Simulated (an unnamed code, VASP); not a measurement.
## One calculation of Sn, two programs

```
CELL_PARAMETERS angstrom
-1.72654 1.77555 -2.33834
-1.72654 -1.77555 2.33834
0.00000 13.04255 6.49090
ATOMIC_POSITIONS crystal
Sn 0.08489 0.91511 0.69160
Sn 0.26213 0.73787 0.09880
Sn 0.53638 0.46362 0.29640
Sn 0.81063 0.18937 0.49400
```

Alike in both runs: task single point; functional PBEsol; k mesh 16 × 16 × 4; occupations gaussian, width 0.15 eV; no spin polarisation.

|  | VASP | unnamed code |
| --- | --- | --- |
| version | VASP 6.6.1 | unnamed code |
| potentials or method | VASP PAW PBE potentials, release 64 (Sn_d) | scalar-relativistic, plane waves, PAW |
| plane-wave cutoff (eV) | 520 | 420 |
| valence electrons in the cell | 56 | 56 |

VASP gave:

| Quantity | Value |
| --- | --- |
| gap on the k mesh at the Fermi level (eV) | none |
| pressure (GPa) | -3.8 |
| traceless stress, the component that is largest in VASP (GPa) | 0.59 |
| rms of the force components (eV/Å) | 0.179 |

What did the unnamed code give for the same quantities?

gap on the k mesh at the Fermi level (eV): none; pressure (GPa): -3.7; traceless stress, the component that is largest in VASP (GPa): 0.60; rms of the force components (eV/Å): 0.180.

VASP's potentials were made for PBE, not for PBEsol. Atom by atom the forces differ by 0.001 eV/Å (rms over components). A gap of «none» marks a metal or a gap that the smearing closes.

Time and hardware:

- unnamed code: 38 s of wall time on 2 threads of an AMD EPYC 7R43 (Zen 3), started by `dft run input.yaml --threads 2 --pin off --max-ram 5120MiB --backend cpu --events-out ev --progress --plain --runs-dir out`.

Each run was timed once on a host shared with other jobs, which can slow it. A run may also have computed things that aren't shown. The unnamed code was a development build. These times show the scale of the cost.
